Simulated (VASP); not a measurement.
Set up this calculation in VASP 6.6.1, as the native input.

```
Task                   : single point
Functional             : PBEsol
Potentials or basis    : VASP PAW PBE potentials, release 64 (Si, S, Ca_sv)
Cutoff                 : 500 eV
k mesh                 : 4 × 4 × 4
Occupations            : gaussian, width 0.05 eV
Spin                   : no spin polarisation
Dipole correction      : no
Further INCAR settings : ALGO = Normal; EDIFF = 1e-06; NBANDS = 28
```

The structure of Ca3SiS lies in POSCAR:

```
Ca3SiS
1.0
    5.6800000000      0.0000000000      0.0000000000
    0.0000000000      5.6800000000      0.0000000000
    0.0000000000      0.0000000000      5.6800000000
Si S Ca
1 1 3
Direct
    0.0000000000      0.0000000000      0.0000000000
    0.5000000000      0.5000000000      0.5000000000
    0.5000000000      0.5000000000      0.0000000000
    0.5000000000      0.0000000000      0.5000000000
    0.0000000000      0.5000000000      0.5000000000
```

One way to write it, as run:

INCAR

```
SYSTEM = Ca3SiS
PREC     = Accurate       ! precision mode
ENCUT    = 500            ! plane-wave cutoff, eV
EDIFF    = 1E-6           ! SCF threshold, eV
ISMEAR   = 0              ! smearing method
SIGMA    = 0.05           ! smearing width, eV
LREAL    = .FALSE.        ! projectors in reciprocal space
LASPH    = .TRUE.         ! aspherical terms in the spheres
NELM     = 120            ! most SCF steps
ALGO     = Normal         ! electronic algorithm
ISIF     = 2              ! what is computed and relaxed
LWAVE    = .FALSE.        ! write WAVECAR
LCHARG   = .TRUE.         ! write CHGCAR
GGA      = PS             ! functional
LELF     = .TRUE.         ! ELF
LVHAR    = .TRUE.       
NBANDS   = 28             ! bands
GGA_COMPAT= .FALSE.
```

KPOINTS

```
Automatic mesh
0
G
  4 4 4
  0 0 0
```

Potentials or basis: VASP PAW PBE potentials, release 64 (Si, S, Ca_sv).

Run with:

```sh
$ cat potpaw_PBE.64/Si/POTCAR potpaw_PBE.64/S/POTCAR potpaw_PBE.64/Ca_sv/POTCAR > POTCAR
$ mpirun -np 1 vasp_std > vasp.out
```

It gave:

```json
{
  "Pressure": "-6.8 GPa",
  "Band gap on the k mesh": "zero (filled and empty bands touch)"
}
```

Caveat: the cell stands under tension; semilocal functionals underestimate gaps, and a narrow one can read as zero; the PAW data sets were made with another functional, which shifts forces and pressure a little.

Run time: 100 s on 1 thread of Intel Xeon 8259CL, on a shared host, peak memory 0.27 GiB.
